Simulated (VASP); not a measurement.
Runs of VASP 6.6.1 on P. The structure is that of space group Pm-3m (No. 221), or close to it. The cells are those of the table. This isn't the form of P at room conditions, which is orthorhombic.

| cell | gap on the mesh (eV) | pressure (GPa) |
| --- | --- | --- |
| a = 2.369 Å, 1 atom | none | 13.0 |
| a = 2.523 Å, 1 atom | none | -8.4 |
| a = 2.342 Å, 1 atom | none | (b) |
| a = 2.492 Å, 1 atom | none | (a) |
| a = 2.395 Å, 1 atom | none | 8.0 |
| a = 2.444 Å, 1 atom | none | -0.3 |
| a = 2.420 Å, 1 atom | none | 3.6 |
| a = 2.469 Å, 1 atom | none | -3.3 |

Alike in all rows: task single point; level PBE; potentials or basis VASP PAW PBE potentials, release 64 (P); no spin polarisation; k mesh 22 × 22 × 22; cutoff (eV) 520; smearing gaussian 0.1 eV.

Question: Fill in the values left out.

Answer: (a) -5.6; (b) 19.2.

Caveats: an odd number of electrons without spin polarisation forces a metal; a magnetic or distorted state may lie lower; the cell stands under pressure (at least some runs); the cell stands under tension (at least some runs).

A gap of «none» marks levels without a gap at the run's occupations.

Timing: 7 timed runs behind this (PBE single point) needed 9.8 to 13 s of wall time each (median 10 s), on one MPI rank of AMD EPYC 9R45 (Zen 5). Launch command: `mpirun -np 1 vasp_std > vasp.out`. The hosts were shared with other jobs.
